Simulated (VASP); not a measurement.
NaI:

```
Na I
1.0
     0.00000    3.36284    3.82472
     3.36284    0.00000    3.82472
     3.36284    3.36284    0.00000
Na I
1 1
Direct
  0.00000 0.00000 0.00000
  0.25000 0.25000 0.25000
```

This cell differs from its parent crystal: epitaxial xy strain -5.1%.

Program: VASP 6.6.1. Alike in all runs: task single point; potentials or basis VASP PAW PBE potentials, release 64 (Na_pv, I); no spin polarisation; cell as given; cutoff (eV) 520.

Problem. Order these runs on this cell by their band gap on the k mesh, lowest first.
A. level r2SCAN; k mesh 6 × 6 × 6; smearing gaussian 0.01 eV
B. level PBE; k mesh 6 × 6 × 6; smearing fermi-dirac 0.02 eV
C. level HSE06; k mesh 4 × 4 × 4; smearing gaussian 0.01 eV; grid for exact exchange (PRECFOCK) Normal; share of exact exchange 0.25; screening parameter 0.2079 1/Å

Solution. B (3.75 eV), A (4.35 eV), C (4.73 eV).

Caveats: the structure was generated, so it needn't be the stable form of NaI; spin-orbit coupling is left out, which moves the levels of the heavy elements.

Wall time of the runs with 2 atoms in the input: PBE single point, 26 s; r2SCAN single point, 2 min; HSE06 single point, 8 min. They ran on one MPI rank of AMD EPYC 9R45 (Zen 5). The times give a sense of scale, and aren't a controlled comparison. The hosts were shared with other jobs, which can slow a run.
